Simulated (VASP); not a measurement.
TiAl3:

```
CELL_PARAMETERS angstrom
0.03259 4.03784 0.01015
0.00816 0.01015 3.95445
7.79714 0.06517 0.01632
ATOMIC_POSITIONS crystal
Ti 0.48892 0.48864 0.25478
Ti 0.48724 0.51649 0.75141
Al 0.51440 0.99782 0.50473
Al 0.49968 0.00434 0.99800
Al 0.98965 0.00082 0.24929
Al 0.01477 0.99308 0.75153
Al 0.00366 0.51498 0.49437
Al 0.00169 0.48383 0.99589
```

- Program: VASP 6.6.1
- Task: relaxation of cell and atoms
- Functional: PBE
- Potentials or basis: VASP PAW PBE potentials, release 64 (Ti_sv, Al)
- Cutoff: 600 eV
- k mesh: 6 × 6 × 4
- Occupations: gaussian, width 0.2 eV
- Spin: no spin polarisation

At the start: pressure 2.1 GPa; volume 15.56 Å³/atom.

Q: Where does the relaxation end?

A: Over 10 steps the energy falls by 25.2 meV/atom and the volume is 15.79 Å³/atom (+1.5 %); space group P1 (No. 1, to 0.1 Å) before, Pm-3m (No. 221, to 0.1 Å).

The path:
```csv
step,energy change (eV),largest force (eV/Å),pressure (GPa),volume (Å³)
1,0.0000,1.0701,2.12,124.49
2,-0.1434,0.3549,-1.50,128.23
3,-0.1514,0.2852,-2.26,129.21
4,-0.1865,0.2097,0.00,126.08
5,-0.1921,0.2098,0.07,126.08
6,-0.1980,0.1119,0.12,126.00
7,-0.1996,0.0622,0.18,125.93
8,-0.2007,0.0418,-0.11,126.31
9,-0.2007,0.0370,-0.29,126.49
10,-0.2013,0.0206,-0.14,126.30
```

Final structure:
```
Ti Al
1.0
    -0.00143    3.99138   -0.00112
    -0.00062   -0.00084    3.98906
     7.93255   -0.00179   -0.00117
Ti Al
2 6
Direct
  0.50005 0.49964 0.24998
  0.50033 0.50027 0.75002
  0.50006 0.00054 0.49978
  0.49923 0.99928 0.99997
  0.99963 0.00018 0.25008
  0.00050 0.00006 0.74999
  0.00057 0.50059 0.50008
  0.99962 0.49945 0.00009
```

Time and hardware: the PBE cell relaxation behind this (8 atoms in its input) took 43 min of wall time on one MPI rank of Intel Xeon 6975P-C (Granite Rapids). Launch command: `mpirun -np 1 vasp_std > vasp.out`. The host was shared with other jobs.
